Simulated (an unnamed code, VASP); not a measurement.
# One calculation of InSb, two programs

```
In Sb
1.0
    -0.01975    3.26463    3.28828
     3.26463   -0.01975    3.28828
     3.24487    3.24487    0.00000
In Sb
1 1
Direct
  0.99901 0.99901 0.00099
  0.25099 0.25099 0.24901
```

Change from the starting cell: strained cell.

Alike in both runs: functional r2SCAN; k mesh 10 × 10 × 10; occupations gaussian, width 0.1 eV; no spin polarisation.

The unnamed code relaxed the structure, and its values are those at the end. VASP's run is a single point on that final structure, the one shown.

|  | VASP | unnamed code |
| --- | --- | --- |
| version | VASP 6.6.1 | unnamed code |
| potentials or method | VASP PAW PBE potentials, release 64 (In_d, Sb) | scalar-relativistic, plane waves, PAW |
| plane-wave cutoff (eV) | 550 | 500 |
| valence electrons in the cell | 18 | 28 |

|  | VASP | unnamed code | unnamed code less VASP |
| --- | --- | --- | --- |
| gap on the k mesh at the Fermi level (eV) | none | none | - |
| pressure (GPa) | 0.2 | 0.2 | +0.02 |

VASP's potentials were made for PBE, not for r2SCAN. A gap of «none» marks a metal or a gap that the smearing closes. VASP's potentials hold 18 valence electrons a cell and the unnamed code's 28, so a difference there can come from the potentials and not from the codes. The unnamed code's warnings: stress scf threshold loose.

Neither program's run includes spin-orbit coupling.

Run times:

- unnamed code: 51 s of wall time on 4 threads of an Arm Neoverse V1, started by `dft run input.yaml --threads 4 --pin off --max-ram 8192MiB --backend cpu --events-out ev --progress --plain --runs-dir out`.

Each run was timed once on a shared host, so it is rough. The unnamed code's time covers its whole relaxation, of 3 steps. The unnamed code was a development build.
